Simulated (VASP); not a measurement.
Write the native input for VASP 6.6.1 that does the following.

```
Task                   : relaxation of cell and atoms
Functional             : PBE
Potentials or basis    : VASP PAW PBE potentials, release 64 (Mo_sv, S)
Cutoff                 : 600 eV
k mesh                 : 12 × 12 × 2
Occupations            : gaussian, width 0.02 eV
Spin                   : no spin polarisation
Dipole correction      : no
Further INCAR settings : ALGO = Normal; EDIFF = 1e-07; IBRION = 2; EDIFFG = -0.002; NSW = 100; ISIF = 3
```

The structure of MoS2 lies in POSCAR:

```
MoS2
1.0
    3.1851397943      0.0000000029      0.0000000000
   -1.5925698996      2.7584119750      0.0000000000
    0.0000000000      0.0000000000     14.7908741452
Mo S
2 4
Direct
    0.6666666667      0.3333333333      0.2500000000
    0.3333333333      0.6666666667      0.7500000000
    0.6666666667      0.3333333333      0.6443534287
    0.3333333333      0.6666666667      0.3556465713
    0.6666666667      0.3333333333      0.8556465713
    0.3333333333      0.6666666667      0.1443534287
```

These files were run (other wordings do the same):

INCAR

```
PREC = Accurate
ENCUT = 600
EDIFF = 1E-7
ISMEAR = 0
SIGMA = 0.02
LREAL = F
LASPH = T
NELM = 60
ALGO = Normal
ISIF = 3
LWAVE = F
LCHARG = F
GGA = PE
IBRION = 2
NSW = 100
EDIFFG = -0.002
```

KPOINTS

```
Automatic mesh
0
Gamma
  12 12 2
```

Potentials or basis: VASP PAW PBE potentials, release 64 (Mo_sv, S).

Command:

```sh
$ cat potpaw_PBE.64/Mo_sv/POTCAR potpaw_PBE.64/S/POTCAR > POTCAR
$ mpirun -np 1 vasp_std > vasp.out
```

It gave:

* Relaxed volume: 21.22 Å³/atom
* Relaxed cell: a = 3.184 Å, b = 3.184 Å, c = 14.499 Å, α = 90.00°, β = 90.00°, γ = 120.00°
* Space group after relaxing (to 0.1 Å): P6_3/mmc (No. 194)
* Energy gained by relaxing: 0.1 meV/atom
* Ionic steps: 32
* Pressure after relaxing: 0.0 GPa
* Band gap on the k mesh: 1.42 eV (least direct gap 1.67 eV)

Caveat: this functional lacks dispersion, which binds layers or chains, so the pressure and a relaxed spacing across them are unreliable.

It took 70 min on 1 thread of AMD EPYC 7R43 64-Core Processor (Zen 3) (shared host), peak memory 0.36 GiB.
